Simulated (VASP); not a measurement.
# In2O3 (R-3c) in VASP: a series of runs

The runs below take In2O3 through single point, with r2SCAN.

Everything below comes from runs of VASP 6.6.1. Logs are shortened: lines on timing, memory, paths and dates and some standing lists are left out, and cuts for length are marked.

## (1) The cell of the first run

The structure is trigonal, space group R-3c (No. 167). Conventional cell: a = 5.343 Å, b = 5.343 Å, c = 15.043 Å, α = 90.00°, β = 90.00°, γ = 120.00°. Within 2.8 Å of In (site symmetry 3) lie 6 O at 2.10 to 2.24 Å. O (site symmetry 2) has 4 In at 2.10 to 2.24 Å and 2 O at 2.76 Å within 2.8 Å.

## (2) Single point, r2SCAN (epitaxial xy strain -3.0%)

File POSCAR:

```
In2O3
1.0
    2.6712875109      1.5422685635      5.0142348488
   -2.6712875109      1.5422685635      5.0142348488
    0.0000000000     -3.0845371270      5.0142348488
In O
4 6
Direct
    0.6456207320      0.6456207320      0.6456207320
    0.8543792680      0.8543792680      0.8543792680
    0.3543792680      0.3543792680      0.3543792680
    0.1456207320      0.1456207320      0.1456207320
    0.0477465865      0.7500000000      0.4522534135
    0.7500000000      0.4522534135      0.0477465865
    0.4522534135      0.0477465865      0.7500000000
    0.9522534135      0.2500000000      0.5477465865
    0.5477465865      0.9522534135      0.2500000000
    0.2500000000      0.5477465865      0.9522534135
```

File INCAR.step1:

```
  ALGO = Normal
  EDIFF = 1E-4
  ENCUT = 520
  GGA = PE
  ISMEAR = 0
  LASPH = True
  LCHARG = False
  LREAL = False
  LWAVE = True
  NBANDS = 55
  NELM = 80
  PREC = Accurate
  SIGMA = 0.01
```

File INCAR.step2:

```
  ALGO = Normal
  EDIFF = 1E-7
  ENCUT = 520
  ISIF = 2
  ISMEAR = 0
  ISTART = 1
  LASPH = True
  LCHARG = False
  LMIXTAU = True
  LREAL = False
  LWAVE = False
  METAGGA = R2SCAN
  NBANDS = 55
  NELM = 80
  PREC = Accurate
  SIGMA = 0.01
```

File KPOINTS:

```
k-points
0
Gamma
  6 6 6
```

Potentials or basis: VASP PAW PBE potentials, release 64 (In_d, O).

Command:

```sh
$ cat potpaw_PBE.64/In_d/POTCAR potpaw_PBE.64/O/POTCAR > POTCAR
$ cp INCAR.step1 INCAR
$ mpirun -np 1 vasp_std > vasp.out
$ cp INCAR.step2 INCAR
$ mpirun -np 1 vasp_std > vasp.out
```

OUTCAR:

```text
EDIFF = 1E-7
   ENCUT = 520
   ISIF = 2
   ISMEAR = 0
   ISTART = 1
   LASPH = True
   LREAL = False
   METAGGA = R2SCAN
   NELM = 80
   PREC = Accurate

 ion  position               nearest neighbor table
   1  0.646  0.646  0.646-  10 2.10   9 2.10   8 2.10   6 2.24   5 2.24   7 2.24   2 3.14   3 3.15
                             3 3.15   3 3.15   2 3.61   2 3.61   2 3.61   4 3.97   4 3.97   4 3.97
   2  0.854  0.854  0.854-   8 2.10   9 2.10  10 2.10   6 2.24   5 2.24   7 2.24   1 3.14   4 3.15
                             4 3.15   4 3.15   1 3.61   1 3.61   1 3.61   3 3.97   3 3.97   3 3.97
   3  0.354  0.354  0.354-   6 2.10   7 2.10   5 2.10   8 2.24  10 2.24   9 2.24   4 3.14   1 3.15
                             1 3.15   1 3.15   4 3.61   4 3.61   4 3.61   2 3.97   2 3.97   2 3.97
   4  0.146  0.146  0.146-   5 2.10   7 2.10   6 2.10   8 2.24  10 2.24   9 2.24   3 3.14   2 3.15
                             2 3.15   2 3.15   3 3.61   3 3.61   3 3.61   1 3.97   1 3.97   1 3.97
   5  0.048  0.750  0.452-   4 2.10   3 2.10   1 2.24   2 2.24
   6  0.750  0.452  0.048-   3 2.10   4 2.10   1 2.24   2 2.24
   7  0.452  0.048  0.750-   3 2.10   4 2.10   1 2.24   2 2.24
   8  0.952  0.250  0.548-   2 2.10   1 2.10   3 2.24   4 2.24
   9  0.548  0.952  0.250-   1 2.10   2 2.10   3 2.24   4 2.24
  10  0.250  0.548  0.952-   1 2.10   2 2.10   3 2.24   4 2.24

  LATTYP: Found a trigonal (rhomboedric) cell.
 ALAT       =     5.8870128594
 COS(alpha) =     0.5882047867

  Lattice vectors:

 A1 = (   2.6712875109,   1.5422685635,   5.0142348488)
 A2 = (  -2.6712875109,   1.5422685635,   5.0142348488)
 A3 = (   0.0000000000,  -3.0845371270,   5.0142348488)

Analysis of symmetry for initial positions (statically):
=====================================================================
 Subroutine PRICEL returns:
 Original cell was already a primitive cell.

 Routine SETGRP: Setting up the symmetry group for a
 trigonal (rhombohedral) supercell.

 Subroutine GETGRP returns: Found 12 space group operations
 (whereof  6 operations were pure point group operations)
 out of a pool of 12 trial point group operations.

The static configuration has the point symmetry S_6 .
 The point group associated with its full space group is D_3d.

Analysis of symmetry for dynamics (positions and initial velocities):
=====================================================================
 Subroutine PRICEL returns:
 Original cell was already a primitive cell.

 Routine SETGRP: Setting up the symmetry group for a
 trigonal (rhombohedral) supercell.

 Subroutine GETGRP returns: Found 12 space group operations
 (whereof  6 operations were pure point group operations)
 out of a pool of 12 trial point group operations.

The dynamic configuration has the point symmetry S_6 .
 The point group associated with its full space group is D_3d.

 Subroutine INISYM returns: Found 12 space group operations
 (whereof  6 operations are pure point group operations),
 and found     1 'primitive' translations

----------------------------------------------------------------------------------------

                                     Primitive cell

  volume of cell :     123.9472

  direct lattice vectors                    reciprocal lattice vectors
     2.671287511  1.542268563  5.014234849     0.187175659  0.108065917  0.066477407
    -2.671287511  1.542268563  5.014234849    -0.187175659  0.108065917  0.066477407
     0.000000000 -3.084537127  5.014234849     0.000000000 -0.216131834  0.066477407

  length of vectors
     5.887012859  5.887012859  5.887012859     0.226124336  0.226124336  0.226124336

  position of ions in fractional coordinates (direct lattice)
     0.645620732  0.645620732  0.645620732
     0.854379268  0.854379268  0.854379268
     0.354379268  0.354379268  0.354379268
     0.145620732  0.145620732  0.145620732
     0.047746586  0.750000000  0.452253414
     0.750000000  0.452253414  0.047746586
     0.452253414  0.047746586  0.750000000
     0.952253414  0.250000000  0.547746586
     0.547746586  0.952253414  0.250000000
     0.250000000  0.547746586  0.952253414

  ion indices of the primitive-cell ions
   primitive index   ion index
                 1           1
                 2           2
                 3           3
                 4           4
                 5           5
                 6           6
                 7           7
                 8           8
                 9           9
                10          10

----------------------------------------------------------------------------------------

 KPOINTS: k-points

Automatic generation of k-mesh.
 Grid dimensions read from file:
 generate k-points for:    6    6    6

 Generating k-lattice:

  Cartesian coordinates                     Fractional coordinates (reciprocal lattice)
     0.031195943  0.018010986  0.011079568     0.166666667  0.000000000  0.000000000
    -0.031195943  0.018010986  0.011079568     0.000000000  0.166666667  0.000000000
     0.000000000 -0.036021972  0.011079568     0.000000000  0.000000000  0.166666667

  Length of vectors
     0.037687389  0.037687389  0.037687389

  Shift w.r.t. Gamma in fractional coordinates (k-lattice)
     0.000000000  0.000000000  0.000000000

 Subroutine IBZKPT returns following result:
 ===========================================

 Found     32 irreducible k-points:

 Following reciprocal coordinates:
            Coordinates               Weight
  0.000000  0.000000  0.000000      1.000000
  0.166667  0.000000 -0.000000      6.000000
  0.333333  0.000000 -0.000000      6.000000
  0.500000  0.000000 -0.000000      3.000000
  0.166667  0.166667 -0.000000      6.000000
  0.333333  0.166667 -0.000000     12.000000
[... 16 lines left out ...]
  0.500000  0.500000  0.166667      6.000000
 -0.333333  0.500000  0.166667     12.000000
 [... further k-points ...]
   k-points           NKPTS =     32   k-points in BZ     NKDIM =     32   number of bands    NBANDS=     55
   number of dos      NEDOS =    301   number of ions     NIONS =     10
   total plane-waves  NPLWV = 110592
   dimension x,y,z NGX =    48 NGY =   48 NGZ =   48
   dimension x,y,z NGXF=    96 NGYF=   96 NGZF=   96
   ions per type =               4   6
   NGX,Y,Z   is equivalent  to a cutoff of  13.55, 13.55, 13.55 a.u.
   NGXF,Y,Z  is equivalent  to a cutoff of  27.11, 27.11, 27.11 a.u.
 SYSTEM =  unknown system
   PREC   = accura    normal or accurate (medium, high low for compatibility)
   ISTART =      1    job   : 0-new  1-cont  2-samecut
   ICHARG =      0    charge: 1-file 2-atom 10-const
   ISPIN  =      1    spin polarized calculation?
   LNONCOLLINEAR =      F non collinear calculations
   LSORBIT =      F    spin-orbit coupling
   LASPH  =      T    aspherical Exc in radial PAW
   ENCUT  =  520.0 eV  38.22 Ry    6.18 a.u.  10.95 10.95 10.95*2*pi/ulx,y,z
   NELM   =     80;   NELMIN=  2; NELMDL=  0     # of ELM steps
   EDIFF  = 0.1E-06   stopping-criterion for ELM
   LREAL  =      F    real-space projection
   EDIFFG = 0.1E-05   stopping-criterion for IOM
   NSW    =      0    number of steps for IOM
   IBRION =     -1    ionic relax: 0-MD 1-quasi-New 2-CG
   NFREE  =      0    steps in history (QN), initial steepest desc. (CG)
   ISIF   =      2    stress and relaxation
   ISYM   =      2    0-nonsym 1-usesym 2-fastsym
   POTIM  = 0.5000    time-step for ionic-motion
   TEBEG  =    0.0;   TEEND  =   0.0 temperature during run
   PSTRESS=    0.0 pullay stress
   NELECT =      88.0000    total number of electrons
   NUPDOWN=      -1.0000    fix difference up-down
   EMIN   =  10.00;   EMAX   =-10.00  energy-range for DOS
   EFERMI =   0.00;   METHOD = LEGACY
   ISMEAR =     0;   SIGMA  =   0.01  broadening in eV -4-tet -1-fermi 0-gaus
   EFERMI_NEDOS =   21; number of points for ismear=-14 and -15
   IALGO  =     38    algorithm
   IMIX   =      4    mixing-type and parameters
     AMIX     =   0.40;   BMIX     =  1.00
     AMIX_MAG =   1.60;   BMIX_MAG =  1.00
  volume/ion in A,a.u.               =      12.39        83.64
  Fermi-wavevector in a.u.,A,eV,Ry     =   1.460462  2.759873 29.020528  2.132949
  Thomas-Fermi vector in A             =   2.576908
   LORBIT       =      0    0 simple, 1 ext, 2 COOP (PROOUT), +10 PAW based schemes
   METAGGA = R2SCAN    functional components
   LHFCALC =     F    Hartree Fock is set to
   AEXX    =    0.0000 exact exchange contribution
   IVDW    =     0    specifies the selected vdW correction
   LEPSILON=     F    determine dielectric tensor
   LRPA    =     F    only Hartree local field effects (RPA)
 non-spin polarized calculation
 Gauss-broadening in eV      SIGMA  =   0.01
  energy-cutoff  :      520.00
  volume of cell :      123.95
 maximum number of plane-waves:      3352
 NGX is ok and might be reduce to    48

 number of electron      88.0000006 magnetization

 Free energy of the ion-electron system (eV)
  ---------------------------------------------------
  ext. energy  EPLUGINS =         0.00000000
  ---------------------------------------------------
  free energy    TOTEN  =      -144.17997819 eV

  energy without entropy =     -144.17997819  energy(sigma->0) =     -144.17997819

 E-fermi :   5.5928     XC(G=0): -12.0263

 val. band max:        5.5435036109   @ k =   0.0000   0.0000   0.0000
 cond. band min:       7.4950735165   @ k =   0.0000   0.0000   0.0000
 fundamental gap:      1.9515699056
 Fermi energy:         5.5927654214

 k-point     1 :       0.0000    0.0000    0.0000
  band No.  band energies     occupation
      1     -13.2789      2.00000
      2     -12.3735      2.00000
      3     -12.3735      2.00000
      4     -12.1771      2.00000
      5     -12.1219      2.00000
      6     -12.1219      2.00000
[... 47 lines left out ...]
     54      16.2781      0.00000
     55      16.6629      0.00000

 k-point     2 :       0.1667    0.0000   -0.0000
  band No.  band energies     occupation
      1     -13.2005      2.00000
      2     -12.3635      2.00000
      3     -12.3626      2.00000
      4     -12.2491      2.00000
      5     -12.1427      2.00000
      6     -12.1392      2.00000
[... 47 lines left out ...]
     54      16.9200      0.00000
     55      17.0489      0.00000

 k-point     3 :       0.3333    0.0000   -0.0000
  band No.  band energies     occupation
      1     -12.9889      2.00000
      2     -12.4408      2.00000
      3     -12.3284      2.00000
      4     -12.3272      2.00000
      5     -12.1977      2.00000
      6     -12.1962      2.00000
[... 1152 lines left out ...]
 k-point    23 :       0.5000    0.5000    0.1667
  band No.  band energies     occupation
      1     -12.8554      2.00000
      2     -12.5994      2.00000
      3     -12.3856      2.00000
      4     -12.3141      2.00000
      5     -12.2269      2.00000
      6     -12.0624      2.00000
[... 47 lines left out ...]
     54      17.4497      0.00000
     55      17.7044      0.00000

 k-point    24 :      -0.3333    0.5000    0.1667
  band No.  band energies     occupation
      1     -12.7777      2.00000
      2     -12.6360      2.00000
      3     -12.4017      2.00000
      4     -12.3399      2.00000
      5     -12.1940      2.00000
      6     -12.0838      2.00000
[... 47 lines left out ...]
     54      17.1637      0.00000
     55      17.7319      0.00000

 [... further k-points ...]

------------------------ aborting loop because EDIFF is reached ----------------------------------------

  FORCE on cell =-STRESS in cart. coord.  units (eV):
  Direction    XX          YY          ZZ          XY          YZ          ZX
  --------------------------------------------------------------------------------------
  -------------------------------------------------------------------------------------
  Total        8.9511839      8.9511839      0.9080971      0.0000000      0.0000000     -0.0000000
  in kB      115.7056328    115.7056328     11.7383300      0.0000000      0.0000000     -0.0000000
  external PRESSURE =      81.0498652 kB  Pullay stress =       0.0000000 kB

 VOLUME and BASIS-vectors are now :
 -----------------------------------------------------------------------------
  energy-cutoff  :      520.00
  volume of cell :      123.95
      direct lattice vectors                 reciprocal lattice vectors
     2.671287511  1.542268563  5.014234849     0.187175659  0.108065917  0.066477407
    -2.671287511  1.542268563  5.014234849    -0.187175659  0.108065917  0.066477407
     0.000000000 -3.084537127  5.014234849     0.000000000 -0.216131834  0.066477407

 POSITION                                       TOTAL-FORCE (eV/Angst)
 -----------------------------------------------------------------------------------
      0.00000      0.00000      9.71188        -0.000000     -0.000000     -0.016756
      0.00000      0.00000     12.85217        -0.000000     -0.000000      0.016756
      0.00000      0.00000      5.33082        -0.000000     -0.000000      0.016756
      0.00000      0.00000      2.19053        -0.000000     -0.000000     -0.016756
     -1.87592     -0.16465      6.26779         0.001129      0.001955     -0.000000
      0.79537      1.70692      6.26779         0.001129     -0.001955     -0.000000
      1.08055     -1.54227      6.26779        -0.002257     -0.000000     -0.000000
      1.87592      0.16465      8.77491        -0.001129     -0.001955     -0.000000
     -1.08055      1.54227      8.77491         0.002257     -0.000000     -0.000000
     -0.79537     -1.70692      8.77491        -0.001129      0.001955     -0.000000
 -----------------------------------------------------------------------------------
    total drift:                                0.000000     -0.000000      0.000000

  FREE ENERGIE OF THE ION-ELECTRON SYSTEM (eV)
  ---------------------------------------------------
  free  energy   TOTEN  =      -144.1799781902 eV

  energy  without entropy=     -144.1799781902  energy(sigma->0) =     -144.17997819
```

Run time: 25 min. Hardware: 1 thread of Intel Xeon Platinum 8259CL at 2.50GHz (Skylake/Cascade Lake), shared host; peak memory 0.45 GiB.

What came out:

```
Free energy            : -144.1800 eV
Pressure               : 8.1 GPa
Largest force          : 0.017 eV/Å
Band gap on the k mesh : 1.95 eV
```

Forces on the atoms (eV/Å):
```
In   0.000  0.000 -0.017
In   0.000  0.000  0.017
In   0.000  0.000  0.017
In   0.000  0.000 -0.017
O    0.001  0.002  0.000
O    0.001 -0.002  0.000
O   -0.002  0.000  0.000
O   -0.001 -0.002  0.000
O    0.002  0.000  0.000
O   -0.001  0.002  0.000
```

Caveat: the cell differs from its parent crystal (epitaxial xy strain -3.0%); the stress differs along the axes, from 1 to 12 GPa; the PAW data sets were made with another functional, which shifts forces and pressure a little; spin-orbit coupling is left out, which moves the levels of the heavy elements.

(Part 1 of 2 ends here.)
